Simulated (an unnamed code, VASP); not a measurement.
**Ga2O: VASP beside the unnamed code**

File INCAR:

```
SYSTEM = Ga2O
ALGO     = Normal         ! electronic algorithm
EDIFF    = 1E-7           ! SCF threshold, eV
EDIFFG   = -0.005         ! ionic threshold
ENCUT    = 800            ! plane-wave cutoff, eV
GGA      = PE             ! functional
GGA_COMPAT= .FALSE.      
IBRION   = 2              ! ionic algorithm
ISIF     = 3              ! what is computed and relaxed
ISMEAR   = 0              ! smearing method
KPAR     = 8            
LASPH    = .TRUE.         ! aspherical terms in the spheres
LCHARG   = .FALSE.        ! write CHGCAR
LREAL    = .FALSE.        ! projectors in reciprocal space
LWAVE    = .FALSE.        ! write WAVECAR
NELM     = 120            ! most SCF steps
NELMIN   = 4            
NSW      = 100            ! ionic steps
PREC     = Accurate       ! precision mode
SIGMA    = 0.1            ! smearing width, eV
```

Contents of KPOINTS:

```
k-points
0
G
  12 12 4
  0 0 0
```

POSCAR

```
Ga2O
1.0
    3.1075367258      0.0000000000      0.0000000000
   -1.5537683629      2.6912057478      0.0000000000
    0.0000000000      0.0000000000     11.4490658427
Ga O
4 2
Direct
    0.0000000000      0.0000000000      0.3888344611
    0.0000000000      0.0000000000      0.6111655389
    0.6666666667      0.3333333333      0.0987866977
    0.3333333333      0.6666666667      0.9012133023
    0.6666666667      0.3333333333      0.3171307563
    0.3333333333      0.6666666667      0.6828692437
```

Input for the unnamed code:

```yaml
crystal:
  lattice:
    - [3.1075367258, 0.0, 0.0]
    - [-1.5537683629, 2.6912057478, 0.0]
    - [0.0, 0.0, 11.4490658427]
  atoms:
    - { symbol: Ga, position: [0.0, 0.0, 0.3888344611] }
    - { symbol: Ga, position: [0.0, 0.0, 0.6111655389] }
    - { symbol: Ga, position: [0.6666666667, 0.3333333333, 0.0987866977] }
    - { symbol: Ga, position: [0.3333333333, 0.6666666667, 0.9012133023] }
    - { symbol: O, position: [0.6666666667, 0.3333333333, 0.3171307563] }
    - { symbol: O, position: [0.3333333333, 0.6666666667, 0.6828692437] }
basis:
  ecutwfc: 420
kpoints:
  mp_grid: { grid: [12, 12, 4] }
hamiltonian:
  xc: pbe
scf:
  occupations: { method: gaussian, width: 0.1 }
output:
  forces: true
  stress: true
  eigenvalues: true
relax:
  adjacent_minimum: "off"
  f_tol: 0.005
  max_steps: 80
  cell: { stress_tol: 0.05 }
```

Alike in both runs: task relaxation of cell and atoms; functional PBE; k mesh 12 × 12 × 4; occupations gaussian, width 0.1 eV; no spin polarisation.

|  | VASP | unnamed code |
| --- | --- | --- |
| version | VASP 6.6.1 | unnamed code |
| potentials or method | VASP PAW PBE potentials, release 64 (Ga_d, O) | scalar-relativistic, plane waves, PAW |
| plane-wave cutoff (eV) | 800 | 420 |
| valence electrons in the cell | 64 | 64 |

```tsv
	VASP	unnamed code	unnamed code less VASP
gap on the k mesh at the Fermi level, each at its own relaxed structure (eV)	none	none	-
relaxed volume (Å³/atom)	17.62	17.79	+0.171
relaxed length of the cell vector where the two differ most in proportion (Å)	12.995	13.166	+0.1719
```

A gap of «none» marks a metal or a gap that the smearing closes.

How long it took:

|  | VASP | unnamed code |
| --- | --- | --- |
| wall time | not given | 133 s |
| run on | 8 cores (one MPI rank each) | 2 threads |
| processor | Intel Xeon Platinum 8175M (Skylake/Cascade Lake) | virtual AMD Turin (Zen 5) |
| launch command | `mpirun -np 8 vasp_std > vasp.out` | `dft run input.yaml --threads 2 --pin off --max-ram 6144MiB --backend cpu --events-out ev --progress --plain --runs-dir out` |

Each time is that of a single run on a shared host, so it is rough. The unnamed code's time covers its whole relaxation, of 20 steps. The unnamed code was a development build. These times show the scale of the cost.
